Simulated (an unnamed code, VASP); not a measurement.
SiSe4: VASP beside the unnamed code

```xyz
5
Lattice="3.9483 -4.1460 0.0000 3.9483 4.1460 0.0000 0.0000 0.0000 3.5454" Properties=species:S:1:pos:R:3 pbc="T T T"
Si    0.0000    0.0000    0.0000
Se    3.9483   -2.5755    1.7727
Se    3.9483    2.5755    1.7727
Se    2.2521    0.0000    0.0000
Se    5.6445    0.0000    0.0000
```

Change from the starting cell: species swapped into the OsCl4 type (Cmmm, No. 65).

Alike in both runs: task single point; functional PBE; k mesh 4 × 4 × 6; occupations gaussian, width 0.1 eV; no spin polarisation.

|  | VASP | unnamed code |
| --- | --- | --- |
| version | VASP 6.6.1 | unnamed code |
| potentials or method | VASP PAW PBE potentials, release 64 (Si, Se) | scalar-relativistic, plane waves, PAW |
| plane-wave cutoff (eV) | 520 | 420 |
| valence electrons in the cell | 28 | 68 |

|  | VASP | unnamed code | unnamed code less VASP |
| --- | --- | --- | --- |
| gap on the k mesh at the Fermi level (eV) | none | none | - |
| pressure (GPa) | 4.7 | 4.7 | -0.09 |
| traceless stress, the component that is largest in VASP (GPa) | -2.67 | -2.68 | -0.016 |
| rms of the force components (eV/Å) | 0.740 | 0.731 | -0.0084 |

Atom by atom the forces differ by 0.009 eV/Å (rms over components). A gap of «none» marks a metal or a gap that the smearing closes. VASP's potentials hold 28 valence electrons a cell and the unnamed code's 68, so a difference there can come from the potentials and not from the codes.

Time and hardware:

|  | VASP | unnamed code |
| --- | --- | --- |
| wall time | not given | 6.2 s |
| run on | 1 core | 1 thread |
| processor | virtual AMD Turin | Intel Xeon at 2.7 GHz |
| launch command | `mpirun -np 1 vasp_std > vasp.out` | `dft run input.yaml --threads 1 --pin off --max-ram 2560MiB --backend cpu --events-out ev --progress --plain --runs-dir out` |

Each time is that of a single run on a host shared with other jobs, which can slow it. A run may also have computed things that aren't shown. The unnamed code was a development build.
